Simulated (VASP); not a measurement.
Set up this calculation in VASP 6.6.1, as the native input.

```
Task                    : single point
Functional              : PBE
Potentials or basis     : VASP PAW PBE potentials, release 64 (Pa, Sb)
Cutoff                  : 520 eV
k mesh                  : 8 × 8 × 8
Occupations             : gaussian, width 0.05 eV
Spin                    : collinear spin
Starting moments        : [1.29, 0.0] μB
Hubbard terms           : Pa f U = 3.0 eV
Dipole correction       : no
k mesh for the DOS      : 12 × 12 × 12
Occupations for the DOS : tetrahedron
Further INCAR settings  : ALGO = Fast; EDIFF = 1e-07; NBANDS = 20
```

PaSb:

```
CELL_PARAMETERS angstrom
3.81860 0.00000 0.00000
0.00000 3.81860 0.00000
0.00000 0.00000 3.81860
ATOMIC_POSITIONS crystal
Pa 0.00000 0.00000 0.00000
Sb 0.50000 0.50000 0.50000
```

These files were run (other wordings do the same):

POSCAR

```
PaSb
1.0
    3.8185965828      0.0000000000      0.0000000000
    0.0000000000      3.8185965828      0.0000000000
    0.0000000000      0.0000000000      3.8185965828
Pa Sb
1 1
Direct
    0.0000000000      0.0000000000      0.0000000000
    0.5000000000      0.5000000000      0.5000000000
```

INCAR.step1

```
  ALGO = Fast
  EDIFF = 1E-7
  ENCUT = 520
  GGA = PE
  ISIF = 2
  ISMEAR = 0
  ISPIN = 2
  LASPH = True
  LCHARG = True
  LDAU = True
  LDAUJ = 0 0
  LDAUL = 3 -1
  LDAUPRINT = 1
  LDAUTYPE = 2
  LDAUU = 3 0
  LMAXMIX = 6
  LREAL = False
  LWAVE = False
  MAGMOM = 1.29 0
  NBANDS = 20
  NELM = 150
  PREC = Accurate
  SIGMA = 0.05
```

KPOINTS.step1

```
k-points
0
Gamma
  8 8 8
```

INCAR.step2

```
  ALGO = Fast
  EDIFF = 1E-7
  ENCUT = 520
  GGA = PE
  ICHARG = 11
  ISIF = 2
  ISMEAR = -5
  ISPIN = 2
  LASPH = True
  LCHARG = False
  LDAU = True
  LDAUJ = 0 0
  LDAUL = 3 -1
  LDAUPRINT = 1
  LDAUTYPE = 2
  LDAUU = 3 0
  LMAXMIX = 6
  LORBIT = 10
  LREAL = False
  LWAVE = False
  MAGMOM = 1.29 0
  NBANDS = 20
  NEDOS = 2001
  NELM = 150
  PREC = Accurate
  SIGMA = 0.05
```

KPOINTS.step2

```
k-points
0
Gamma
  12 12 12
```

Potentials or basis: VASP PAW PBE potentials, release 64 (Pa, Sb).

Command:

```bash
$ cat potpaw_PBE.64/Pa/POTCAR potpaw_PBE.64/Sb/POTCAR > POTCAR
$ cp INCAR.step1 INCAR
$ cp KPOINTS.step1 KPOINTS
$ mpirun -np 1 vasp_std > vasp.out
$ cp INCAR.step2 INCAR
$ cp KPOINTS.step2 KPOINTS
$ mpirun -np 1 vasp_std > vasp.out
```

Results of the run:

| Quantity | Value |
| --- | --- |
| Net moment | 0.37 μB per cell |
| Site moments | Pa +0.27; Sb -0.02 μB |
| Valence electrons inside the program's atomic spheres | Pa 10.34; Sb 2.49 |

Caveat: a moment this small can come from the mesh or the smearing; the U is typed as a test and isn't derived for this compound.

Run time: 3.1 min on 1 thread of Intel(R) Xeon(R) 6975P-C (Granite Rapids), with other jobs on the host, peak memory 0.29 GiB.
